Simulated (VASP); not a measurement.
# PbF2 (P1) in VASP: single point with PBE

Aim: the single point of PbF2 with PBE.

Program: VASP 6.6.1. These are calculated values, not measurements. Logs are shortened: lines on timing, memory, paths and dates and some standing lists are left out, and cuts for length are marked.

## (1) The cell of the first run

The typed cell holds 24 atoms: a = 8.332 Å, b = 8.332 Å, c = 8.332 Å, α = 60.00°, β = 60.00°, γ = 60.00°.

## (2) Single point, PBE

INCAR reads:

```
ALGO = Normal
EDIFF = 1E-6
ENCUT = 520
GGA = PE
ISIF = 2
ISMEAR = -1
LASPH = T
LCHARG = F
LREAL = Auto
LWAVE = F
NBANDS = 130
NELM = 60
PREC = Accurate
SIGMA = 0.112
```

KPOINTS reads:

```
k-points
0
Gamma
  2 2 2
```

POSCAR reads:

```
PbF2
1.0
    0.0000000000      5.8916165671      5.8916165671
    5.8916165671      0.0000000000      5.8916165671
    5.8916165671      5.8916165671      0.0000000000
Pb F
8 16
Direct
   -0.0039661441     -0.0018242871      0.0018959143
    0.0041423266     -0.0105712922      0.5111488444
   -0.0033120791      0.5077135394      0.0107468806
   -0.0057255084      0.5113186620      0.4973213152
    0.4946228199     -0.0037882642      0.0069510634
    0.5102333062     -0.0084243432      0.4937790786
    0.5127210784      0.4943376689     -0.0041229771
    0.4976398186      0.5129957059      0.4950698958
    0.1258685102      0.0914806647      0.1278718653
    0.4027286014      0.3662735814      0.3547748697
    0.1253126356      0.1083580360      0.6234755704
    0.4176213730      0.3667375457      0.8256759320
    0.1456190318      0.6496037983      0.1233989843
    0.3382594535      0.9129923746      0.3615571339
    0.0852589428      0.6146190878      0.6859007123
    0.3724865621      0.9301430155      0.8496194454
    0.5615476605      0.1640847616      0.1275520040
    0.8575102338      0.3551666128      0.3754138571
    0.6266913262      0.1093737165      0.6111254796
    0.8687680099      0.3944019394      0.8535448536
    0.6105057006      0.6098437431      0.1178577207
    0.8652477536      0.8618564943      0.3346023927
    0.6870147529      0.5534712694      0.6036921207
    0.8402442596      0.8924268815      0.8844482564
```

Potentials or basis: VASP PAW PBE potentials, release 64 (Pb_d, F).

Run with:

```sh
cat potpaw_PBE.64/Pb_d/POTCAR potpaw_PBE.64/F/POTCAR > POTCAR
mpirun -np 1 vasp_std > vasp.out
```

OUTCAR:

```text
EDIFF = 1E-6
   ENCUT = 520
   GGA = PE
   ISIF = 2
   ISMEAR = -1
   LASPH = T
   LREAL = Auto
   NELM = 60
   PREC = Accurate

 ion  position               nearest neighbor table
   1  0.996  0.998  0.002-  22 2.29   9 2.38  13 2.39  11 2.58  24 2.59  16 2.59  20 2.70  17 2.96
                             3 4.05   6 4.07   7 4.08   2 4.09   4 4.09
   2  0.004  0.989  0.511-  14 2.29  11 2.40  18 2.50  24 2.56  19 2.58  15 2.58   9 2.62  22 3.02
                             8 4.04   4 4.08   3 4.09   1 4.09
   3  0.997  0.508  0.011-  15 2.22  18 2.51  24 2.63  21 2.65  20 2.72  13 2.75   9 2.84  12 2.89
                             1 4.05   4 4.06   2 4.09   8 4.10   5 4.13
   4  0.994  0.511  0.497-  23 2.15  20 2.42  22 2.43  13 2.56  15 2.64  11 2.74  10 2.78  18 2.83
                             6 4.02   3 4.06   2 4.08   7 4.08   1 4.09
   5  0.495  0.996  0.007-  24 2.35  16 2.38  14 2.43  17 2.45   9 2.52  12 2.56  21 2.64  19 2.70
                             8 4.05   6 4.10   3 4.13
   6  0.510  0.992  0.494-  19 2.39  22 2.45  16 2.46  17 2.55  10 2.55  11 2.62  14 2.63  23 2.99
                             4 4.02   8 4.04   1 4.07   5 4.10
   7  0.513  0.494  0.996-  21 2.28  17 2.29  20 2.43  10 2.44  13 2.52  12 2.69  23 2.72  16 2.97
                             1 4.08   4 4.08
   8  0.498  0.513  0.495-  12 2.27  23 2.38  18 2.47  21 2.58  10 2.61  14 2.73  19 2.75  15 2.83
                             6 4.04   2 4.04   5 4.05   3 4.10
   9  0.126  0.091  0.128-   1 2.38   5 2.52   2 2.62   3 2.84
  10  0.403  0.366  0.355-   7 2.44   6 2.55   8 2.61   4 2.78
  11  0.125  0.108  0.623-   2 2.40   1 2.58   6 2.62   4 2.74
  12  0.418  0.367  0.826-   8 2.27   5 2.56   7 2.69   3 2.89
  13  0.146  0.650  0.123-   1 2.39   7 2.52   4 2.56   3 2.75
  14  0.338  0.913  0.362-   2 2.29   5 2.43   6 2.63   8 2.73
[... 8 lines left out ...]
  23  0.687  0.553  0.604-   4 2.15   8 2.38   7 2.72   6 2.99
  24  0.840  0.892  0.884-   5 2.35   2 2.56   1 2.59   3 2.63

  LATTYP: Found a face centered cubic cell.
 ALAT       =    11.7832331342

  Lattice vectors:

 A1 = (   0.0000000000,   5.8916165671,   5.8916165671)
 A2 = (   5.8916165671,   0.0000000000,   5.8916165671)
 A3 = (   5.8916165671,   5.8916165671,   0.0000000000)

Analysis of symmetry for initial positions (statically):
=====================================================================
 Subroutine PRICEL returns:
 Original cell was already a primitive cell.

 Routine SETGRP: Setting up the symmetry group for a
 face centered cubic supercell.

 Subroutine GETGRP returns: Found  1 space group operations
 (whereof  1 operations were pure point group operations)
 out of a pool of 48 trial point group operations.

The static configuration has the point symmetry C_1 .

Analysis of symmetry for dynamics (positions and initial velocities):
=====================================================================
 Subroutine PRICEL returns:
[... 149 lines left out ...]
   EMIN   =  10.00;   EMAX   =-10.00  energy-range for DOS
   EFERMI =   0.00;   METHOD = LEGACY
   ISMEAR =    -1;   SIGMA  =   0.11  broadening in eV -4-tet -1-fermi 0-gaus
   EFERMI_NEDOS =   21; number of points for ismear=-14 and -15
   IALGO  =     38    algorithm
   IMIX   =      4    mixing-type and parameters
     AMIX     =   0.40;   BMIX     =  1.00
     AMIX_MAG =   1.60;   BMIX_MAG =  1.00
  volume/ion in A,a.u.               =      17.04       115.01
  Fermi-wavevector in a.u.,A,eV,Ry     =   1.339408  2.531115 24.409055  1.794015
  Thomas-Fermi vector in A             =   2.467803
   LORBIT       =      0    0 simple, 1 ext, 2 COOP (PROOUT), +10 PAW based schemes
   GGA     = PE    functional components
   LHFCALC =     F    Hartree Fock is set to
   AEXX    =    0.0000 exact exchange contribution
   IVDW    =     0    specifies the selected vdW correction
   LEPSILON=     F    determine dielectric tensor
   LRPA    =     F    only Hartree local field effects (RPA)
 non-spin polarized calculation
  energy-cutoff  :      520.00
  volume of cell :      409.01
 maximum number of plane-waves:     11017
 NGX is ok and might be reduce to    64

 number of electron     224.0000019 magnetization

 Free energy of the ion-electron system (eV)
  ---------------------------------------------------
  ext. energy  EPLUGINS =         0.00000000
  ---------------------------------------------------
  free energy    TOTEN  =      -112.12393040 eV

  energy without entropy =     -112.12393017  energy(sigma->0) =     -112.12393029

 E-fermi :   4.4849     XC(G=0):  -9.4870

 val. band max:        2.5808397335   @ k =   0.0000   0.0000   0.0000
 cond. band min:       6.2552247937   @ k =   0.0000   0.0000   0.0000
 fundamental gap:      3.6743850602
 Fermi energy:         4.4849268360

 k-point     1 :       0.0000    0.0000    0.0000
  band No.  band energies     occupation
      1     -19.6295      2.00000
      2     -19.4825      2.00000
      3     -19.3727      2.00000
      4     -19.1949      2.00000
      5     -19.1006      2.00000
      6     -19.0390      2.00000
[... 1005 lines left out ...]
    123       8.7612      0.00000
    124       8.7751      0.00000
 [bands above 124 left out]

------------------------ aborting loop because EDIFF is reached ----------------------------------------

  FORCE on cell =-STRESS in cart. coord.  units (eV):
  Direction    XX          YY          ZZ          XY          YZ          ZX
  --------------------------------------------------------------------------------------
  -------------------------------------------------------------------------------------
  Total       18.0430450     16.0260880     17.8779242      3.0009052      1.2596686     -4.9230300
  in kB       70.6784465     62.7775967     70.0316333     11.7551841      4.9343898    -19.2845558
  external PRESSURE =      67.8292255 kB  Pullay stress =       0.0000000 kB

 VOLUME and BASIS-vectors are now :
 -----------------------------------------------------------------------------
  energy-cutoff  :      520.00
  volume of cell :      409.01
      direct lattice vectors                 reciprocal lattice vectors
     0.000000000  5.891616567  5.891616567    -0.084866351  0.084866351  0.084866351
     5.891616567  0.000000000  5.891616567     0.084866351 -0.084866351  0.084866351
     5.891616567  5.891616567  0.000000000     0.084866351  0.084866351 -0.084866351

 POSITION                                       TOTAL-FORCE (eV/Angst)
 -----------------------------------------------------------------------------------
      5.89204      5.87942     11.74912        -0.306207     -0.454339      1.088791
      8.84083      3.03590      5.85374         0.534359     -0.815025     -0.221056
      3.05457      5.93542      8.86336         0.018025      0.268175     -0.612141
      5.94252      8.78791      8.87038        -1.112586      1.427440      0.669135
      5.91025      2.95508      8.78343        -0.076373     -0.882268      0.080925
      8.75114      5.91526      8.84808         0.970361     -0.398266      0.118876
[... 16 lines left out ...]
      6.81756      7.60435      7.30847         1.204836     -1.149844     -0.573009
     10.46867     10.16123     10.20823        -0.554685      0.843749      0.096010
 -----------------------------------------------------------------------------------
    total drift:                               -0.002879      0.006750     -0.002864

  FREE ENERGIE OF THE ION-ELECTRON SYSTEM (eV)
  ---------------------------------------------------
  free  energy   TOTEN  =      -112.1239304035 eV

  energy  without entropy=     -112.1239301687  energy(sigma->0) =     -112.12393029
```

stdout:

```text
POSCAR found type information on POSCAR PbF
 POSCAR found :  2 types and      24 ions
 scaLAPACK will be used
 LDA part: xc-table for (Slater+PW92), standard interpolation
 POSCAR, INCAR and KPOINTS ok, starting setup
 FFT: planning ... GRIDC
 FFT: planning ... GRID_SOFT
 FFT: planning ... GRID
 WAVECAR not read
 entering main loop
```

Run time: 14 min. Hardware: 1 thread of Intel Xeon (Emerald Rapids), shared host; peak memory 0.7 GiB.

Results:

| Property | Result |
| --- | --- |
| Free energy | -112.1239 eV |
| Pressure | 6.8 GPa |
| Largest force | 1.930 eV/Å |
| Band gap on the k mesh | 3.67 eV |

Forces on the atoms (eV/Å):
```
Pb  -0.306 -0.454  1.089
Pb   0.534 -0.815 -0.221
Pb   0.018  0.268 -0.612
Pb  -1.113  1.427  0.669
Pb  -0.076 -0.882  0.081
Pb   0.970 -0.398  0.119
Pb   0.017 -0.710 -0.165
Pb  -0.874 -0.169 -0.490
F    0.715 -0.319  0.146
F    0.226  0.336 -0.341
F    0.017 -0.230  0.143
F    0.634  0.037 -0.771
F   -0.607 -0.406 -0.312
F   -0.441  0.971 -0.015
F   -0.762 -0.657  0.890
F   -0.501 -0.330 -0.799
F   -0.343  0.749  0.037
F   -0.111  0.110  0.206
F   -0.031 -0.141  0.377
F    0.239  0.763 -0.121
F    0.327  0.674  1.040
F    0.818  0.480 -0.473
F    1.205 -1.150 -0.573
F   -0.555  0.844  0.096
```

Stress tensor (GPa, compression positive):
```
 7.07  1.18 -1.93
 1.18  6.28  0.49
-1.93  0.49  7.00
```

Caveat: the k points lie up to 0.46 Å⁻¹ apart; the atoms stand as in a frame of molecular dynamics; spin-orbit coupling is left out, which moves the levels of the heavy elements; forces of over 1 eV/Å act on the atoms, so gaps and moduli don't describe the material at rest.
